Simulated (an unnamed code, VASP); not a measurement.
AlGeSbH2 in VASP and in the unnamed code

```
CELL_PARAMETERS angstrom
3.92990 0.00000 0.00000
0.00000 3.92990 0.00000
0.00000 0.00000 5.78327
ATOMIC_POSITIONS crystal
Al 0.00000 0.00000 0.00000
Ge 0.50000 0.50000 0.50000
Sb 0.50000 0.50000 0.00000
H 0.50000 0.00000 0.50000
H 0.00000 0.50000 0.50000
```

Change from the starting cell: species swapped into the SrNbNO2 type (P4/mmm, No. 123).

Alike in both runs: functional PBE; k mesh 3 × 3 × 3; occupations gaussian, width 0.15 eV; no spin polarisation.

The unnamed code relaxed the structure, and its values are those at the end. VASP's run is a single point on that final structure, the one shown.

|  | VASP | unnamed code |
| --- | --- | --- |
| version | VASP 6.6.1 | unnamed code |
| potentials or method | VASP PAW PBE potentials, release 64 (Al, Ge_d, Sb, H), cutoff 500 eV | scalar-relativistic, plane waves, PAW |
| valence electrons in the cell | 24 | 34 |

|  | VASP | unnamed code | unnamed code less VASP |
| --- | --- | --- | --- |
| gap on the k mesh at the Fermi level (eV) | none | none | - |
| pressure (GPa) | 0.0 | -0.1 | -0.02 |

A gap of «none» marks a metal or a gap that the smearing closes. VASP's potentials hold 24 valence electrons a cell and the unnamed code's 34, so a difference there can come from the potentials and not from the codes.

The k mesh is coarse, so the values compare programs but aren't converged. Spin-orbit coupling is off throughout.

Time and hardware:

- unnamed code: 21 s of wall time on 1 thread of an Arm Neoverse V1, started by `dft run input.yaml --threads 1 --pin off --max-ram 2560MiB --backend cpu --events-out ev --progress --plain --runs-dir out`.

Each run was timed once on a shared host, so it is rough. The unnamed code's time covers its whole relaxation, of 14 steps. The unnamed code was a development build. These times show the scale of the cost.
